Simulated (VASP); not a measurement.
A run of VASP 6.6.1:

The input INCAR:

```
PREC = Accurate ; ENCUT = 500
EDIFF = 1E-7 ; ISMEAR = 0
SIGMA = 0.02 ; LREAL = F
LASPH = T ; NELM = 120
ALGO = Normal ; ISIF = 4
LWAVE = F ; LCHARG = F
GGA = PE ; IBRION = 2
NSW = 50 ; EDIFFG = -0.01
GGA_COMPAT = F ; NELMIN = 4
```

Contents of KPOINTS:

```
regular mesh
0
Gamma
  12 12 2
```

POSCAR

```
GaSe
1.0
    3.7560770233      0.0000000000      0.0000000000
   -1.8780385116      3.2528581208      0.0000000000
    0.0000000000      0.0000000000     16.5349824996
Ga Se
4 4
Direct
    0.3333333333      0.6666666667      0.1764006300
    0.6666666667      0.3333333333      0.6764006300
    0.3333333333      0.6666666667      0.3235993700
    0.6666666667      0.3333333333      0.8235993700
    0.3333333333      0.6666666667      0.6061710186
    0.6666666667      0.3333333333      0.1061710186
    0.3333333333      0.6666666667      0.8938289814
    0.6666666667      0.3333333333      0.3938289814
```

Potentials or basis: VASP PAW PBE potentials, release 64 (Ga_d, Se).

Command:

```sh
$ cat potpaw_PBE.64/Ga_d/POTCAR potpaw_PBE.64/Se/POTCAR > POTCAR
$ mpirun -np 1 vasp_std > vasp.out
```

Hardware: 1 thread of Oxide Virtual Turin-like Processor, with other jobs on the host.

Estimate the wall time of this run.

Wall time 60 min on 1 thread of Oxide Virtual Turin-like Processor (shared host), peak memory 0.45 GiB. Counts: scf iterations 87, k points 38, ion steps 10.
